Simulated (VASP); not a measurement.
Wanted: the native input for a VASP 6.6.1 run.

- Task: single point
- Functional: PBE
- Potentials or basis: VASP PAW PBE potentials, release 64 (Rb_sv, Zr_sv, H)
- Cutoff: 500 eV
- k mesh: 3 × 3 × 3
- Occupations: gaussian, width 0.15 eV
- Spin: no spin polarisation
- Dipole correction: no
- Further INCAR settings: ALGO = Normal; EDIFF = 1e-06; NBANDS = 26

The structure of Rb2ZrH4 lies in POSCAR:

```
Rb2ZrH4
1.0
   -3.1181504755      3.1181504755      5.4081838522
    3.1181504755     -3.1181504755      5.4081838522
    3.1181504755      3.1181504755     -5.4081838522
Rb Zr H
2 1 4
Direct
    0.7500000000      0.2500000000      0.5000000000
    0.2500000000      0.7500000000      0.5000000000
    0.0000000000      0.0000000000      0.0000000000
    0.2802374182      0.2802374182      0.3047082344
    0.7197625818      0.0244708162      0.0000000000
    0.9755291838      0.9755291838      0.6952917656
    0.0244708162      0.7197625818      0.0000000000
```

The cell was generated, and may not be a known phase.

One way to write it, as run:

INCAR

```
SYSTEM = Rb2ZrH4
PREC = Accurate
ENCUT = 500
EDIFF = 1E-6
ISMEAR = 0
SIGMA = 0.15
LREAL = .False.
LASPH = .True.
NELM = 120
ALGO = Normal
ISIF = 2
LWAVE = .False.
LCHARG = .True.
GGA = PE
LELF = .True.
LVHAR = .True.
NBANDS = 26
GGA_COMPAT = .False.
```

KPOINTS

```
Automatic mesh
0
Gamma
  3 3 3
  0 0 0
```

Potentials or basis: VASP PAW PBE potentials, release 64 (Rb_sv, Zr_sv, H).

Launch:

```console
$ cat potpaw_PBE.64/Rb_sv/POTCAR potpaw_PBE.64/Zr_sv/POTCAR potpaw_PBE.64/H/POTCAR > POTCAR
$ mpirun -np 1 vasp_std > vasp.out
```

It gave:

```yaml
Pressure: 0.4 GPa
Largest_force: 0.016 eV/Å
Band_gap_on_the_k_mesh: zero (bands 17 and 18 overlap by 0.20 eV)
```

Caveat: the k points lie up to 0.39 Å⁻¹ apart.

It took 44 s on 1 thread of Intel Xeon 8481C (shared host), peak memory 0.39 GiB.
